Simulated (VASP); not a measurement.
Wanted: the native input for a VASP 6.6.1 run.

| Property | Result |
| --- | --- |
| Task | single point |
| Functional | r2SCAN |
| Potentials or basis | VASP PAW PBE potentials, release 64 (Sn_d) |
| Cutoff | 550 eV |
| k mesh | 16 × 16 × 16 |
| Occupations | gaussian, width 0.05 eV |
| Spin | no spin polarisation |
| Dipole correction | no |
| Further INCAR settings | ALGO = Normal; EDIFF = 1e-06; NBANDS = 21 |

The system is Sn.

```
Sn
1.0
    -2.94396    2.94396    1.59100
     2.94396   -2.94396    1.59100
     2.94396    2.94396   -1.59100
Sn
2
Direct
  0.00000 0.00000 0.00000
  0.75000 0.25000 0.50000
```

The input as run:

POSCAR

```
Sn
1.0
   -2.9439576354      2.9439576354      1.5909985497
    2.9439576354     -2.9439576354      1.5909985497
    2.9439576354      2.9439576354     -1.5909985497
Sn
2
Direct
    0.0000000000      0.0000000000      0.0000000000
    0.7500000000      0.2500000000      0.5000000000
```

INCAR.step1

```
  PREC = Accurate
  ENCUT = 550
  ISMEAR = 0
  SIGMA = 0.05
  LREAL = F
  LASPH = T
  NELM = 120
  NBANDS = 21
  GGA = PE
  ALGO = Normal
  EDIFF = 1E-5
  LWAVE = T
  LCHARG = F
  GGA_COMPAT = F
```

INCAR.step2

```
  PREC = Accurate
  ENCUT = 550
  EDIFF = 1E-6
  ISMEAR = 0
  SIGMA = 0.05
  LREAL = F
  LASPH = T
  NELM = 120
  ALGO = Normal
  ISIF = 2
  LWAVE = F
  LCHARG = T
  METAGGA = R2SCAN
  LMIXTAU = T
  LELF = T
  LVHAR = T
  NBANDS = 21
  ISTART = 1
  GGA_COMPAT = F
```

KPOINTS

```
regular mesh
0
Gamma
  16 16 16
```

Potentials or basis: VASP PAW PBE potentials, release 64 (Sn_d).

The run is started by

```bash
$ cat potpaw_PBE.64/Sn_d/POTCAR > POTCAR
$ cp INCAR.step1 INCAR
$ mpirun -np 1 vasp_std > vasp.out
$ cp INCAR.step2 INCAR
$ mpirun -np 1 vasp_std > vasp.out
```

Results of the run:

The pressure is 0.0 GPa and the band gap on the k mesh is zero (bands 14 and 15 overlap by 4.39 eV).

Caveat: the PAW data sets were made with another functional, which shifts forces and pressure a little; spin-orbit coupling is left out, which moves the levels of the heavy elements.

It took 55 min on 1 thread of Oxide Virtual Turin-like Processor, on a shared host, peak memory 0.44 GiB.
